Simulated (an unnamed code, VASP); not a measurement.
**BN in VASP and in the unnamed code**

```
B N
1.0
     2.47313   -0.06875   -0.01025
    -1.29611    2.23014   -0.03703
    -0.01696   -0.08051    4.17516
B N
2 2
Direct
  0.76960 0.34063 0.94577
  0.27743 0.43828 0.47918
  0.66817 0.46855 0.67021
  0.28480 0.75253 0.15484
```

Change from the starting cell: all atoms moved at random (sigma 0.22 Å a component), cell strained at random (sigma 0.03).

Alike in both runs: task single point; functional r2SCAN; k mesh 12 × 12 × 6; occupations gaussian, width 0.05 eV; no spin polarisation.

|  | VASP | unnamed code |
| --- | --- | --- |
| version | VASP 6.6.1 | unnamed code |
| potentials or method | VASP PAW PBE potentials, release 64 (B, N) | scalar-relativistic, plane waves, PAW |
| plane-wave cutoff (eV) | 520 | 500 |
| valence electrons in the cell | 16 | 16 |

The unnamed code gave:

```
gap on the k mesh at the Fermi level (eV)                     : 0.47
least direct gap on the mesh (eV)                             : 3.20
pressure (GPa)                                                : 86.8
traceless stress, the component that is largest in VASP (GPa) : 53.95
rms of the force components (eV/Å)                            : 5.632
```

Question: Which values does VASP return?

Answer: gap on the k mesh at the Fermi level (eV): 0.47; least direct gap on the mesh (eV): 3.22; pressure (GPa): 87.3; traceless stress, the component that is largest in VASP (GPa): 54.15; rms of the force components (eV/Å): 5.623.

VASP's potentials were made for PBE, not for r2SCAN. Atom by atom the forces differ by 0.024 eV/Å (rms over components). Both programs put the cell under a high pressure, so it lies far from rest at this level. The functional is the same, so the differences come from potentials, cutoffs and numerics.

Noted on VASP's run: the cell as given lies far from equilibrium.

Time and hardware:

|  | VASP | unnamed code |
| --- | --- | --- |
| wall time | not given | 7.6 s |
| run on | 1 core | 2 threads |
| processor | AMD EPYC 9R45 (Zen 5) | Intel Xeon 6975P-C (Granite Rapids) |
| launch command | `mpirun -np 1 vasp_std > vasp.out` | `dft run input.yaml --threads 2 --pin off --max-ram 5120MiB --backend cpu --events-out ev --progress --plain --runs-dir out` |

Each run was timed once on a shared host, so it is rough. A run may also have computed things that aren't shown. The unnamed code was a development build.
